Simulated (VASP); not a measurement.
## Co: single point with PBEsol

Co:

```
CELL_PARAMETERS angstrom
2.41446 0.00000 0.00000
-1.20723 2.09098 0.00000
0.00000 0.00000 7.85943
ATOMIC_POSITIONS crystal
Co 0.00000 0.00000 0.00000
Co 0.00000 0.00000 0.50000
Co 0.33333 0.66667 0.25000
Co 0.66667 0.33333 0.75000
```

* Program: VASP 6.6.1
* Task: single point
* Functional: PBEsol
* Potentials or basis: VASP PAW PBE potentials, release 64 (Co_sv)
* Cutoff: 600 eV
* k mesh: 14 × 14 × 4
* Occupations: fermi-dirac, width 0.1 eV
* Spin: no spin polarisation
* Dipole correction: no
* Further INCAR settings: ALGO = Normal; EDIFF = 1e-06; NBANDS = 42

| Property | Result |
| --- | --- |
| Pressure | -3.8 GPa |
| Band gap on the k mesh | zero (bands 34 and 35 overlap by 1.17 eV) |

Levels at points of the mesh, in eV from the Fermi level:
```tsv
k point	band 32	band 33	band 34	band 35	band 36	band 37
(0.00, 0.00, 0.00)	-0.90	-0.90	-0.50	-0.50	-0.28	-0.20
(0.50, 0.00, 0.00)	0.39	0.39	0.42	0.51	0.52	0.54
(0.00, 0.00, 0.50)	-1.76	-0.70	-0.70	-0.70	-0.70	0.08
(0.50, 0.00, 0.50)	-0.04	0.37	0.37	0.50	0.50	1.94
```

Run time: 3.1 min on 1 thread of Intel(R) Xeon(R) Platinum 8375C CPU @ 2.90GHz (Ice Lake) (shared host), peak memory 0.23 GiB.

Caveat: the cell stands under tension; the PAW data sets were made with another functional, which shifts forces and pressure a little; the run has no spin polarisation. Spin polarisation is off, so any magnetic state and its effect on volume and gap are missing.
